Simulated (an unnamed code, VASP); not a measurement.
## Two plane-wave programs on SiB4C

File INCAR:

```
SYSTEM = SiB4C
ALGO = Normal
EDIFF = 1E-7
ENCUT = 520
GGA = PE
ISIF = 2
ISMEAR = 0
ISPIN = 2
LASPH = .True.
LCHARG = .False.
LORBIT = 11
LREAL = .False.
LWAVE = .False.
MAGMOM = 0 0 0 0 0 1
NBANDS = 23
NELM = 150
PREC = Accurate
SIGMA = 0.1
```

Contents of KPOINTS:

```
k-points
0
Gamma
  6 6 4
  0 0 0
```

The input POSCAR:

```
SiB4C
1.0
    3.2877754649      0.0000000000      0.0000000000
    0.0000000000      3.2877754649      0.0000000000
    0.0000000000      0.0000000000      5.0457482858
Si B C
1 4 1
Direct
    0.0000000000      0.0000000000      0.0000000000
    0.0000000000      0.0000000000      0.6489226036
    0.5000000000      0.5000000000      0.1871361922
    0.5000000000      0.5000000000      0.8128638078
    0.0000000000      0.0000000000      0.3510773964
    0.5000000000      0.5000000000      0.5000000000
```

Input for the unnamed code:

```yaml
crystal:
  lattice:
    - [3.2877754649, 0.0, 0.0]
    - [0.0, 3.2877754649, 0.0]
    - [0.0, 0.0, 5.0457482858]
  atoms:
    - { symbol: Si, position: [0.0, 0.0, 0.0] }
    - { symbol: B, position: [0.0, 0.0, 0.6489226036] }
    - { symbol: B, position: [0.5, 0.5, 0.1871361922] }
    - { symbol: B, position: [0.5, 0.5, 0.8128638078] }
    - { symbol: B, position: [0.0, 0.0, 0.3510773964] }
    - { symbol: C, position: [0.5, 0.5, 0.5], spin: 1.0 }
basis:
  ecutwfc: 420
kpoints:
  mp_grid: { grid: [6, 6, 4] }
hamiltonian:
  xc: pbe
scf:
  occupations: { method: gaussian, width: 0.1 }
  lower_state_search: "off"
output:
  forces: true
  stress: true
  eigenvalues: true
  populations: true
magnetization:
  spin_polarized: true
```

Change from the starting cell: species swapped into the LaNdC4 type (P4/mmm, No. 123).

Alike in both runs: task single point; functional PBE; k mesh 6 × 6 × 4; occupations gaussian, width 0.1 eV; collinear spin.

|  | VASP | unnamed code |
| --- | --- | --- |
| version | VASP 6.6.1 | unnamed code |
| potentials or method | VASP PAW PBE potentials, release 64 (Si, B, C) | scalar-relativistic, plane waves, PAW |
| plane-wave cutoff (eV) | 520 | 420 |
| valence electrons in the cell | 20 | 20 |

```csv
,VASP,unnamed code,unnamed code less VASP
gap on the k mesh at the Fermi level (eV),none,none,-
pressure (GPa),-0.1,0.0,+0.13
"traceless stress, the component that is largest in VASP (GPa)",-0.40,-0.35,+0.050
rms of the force components (eV/Å),0.010,0.004,-0.0056
net moment per atom (μB),0.00,0.00,0.000
```

Atom by atom the forces differ by 0.009 eV/Å (rms over components). A gap of «none» marks a metal or a gap that the smearing closes. The unnamed code's warnings: seeded moment not kept.

Time and hardware:

- unnamed code: 4.6 s of wall time on 1 thread of an Intel Xeon 6975P-C (Granite Rapids), started by `dft run input.yaml --threads 1 --pin off --max-ram 2560MiB --backend cpu --events-out ev --progress --plain --runs-dir out`.

Each run was timed once on a shared host, so it is rough. A time includes anything else that the run computed. The unnamed code was a development build. These times show the scale of the cost.
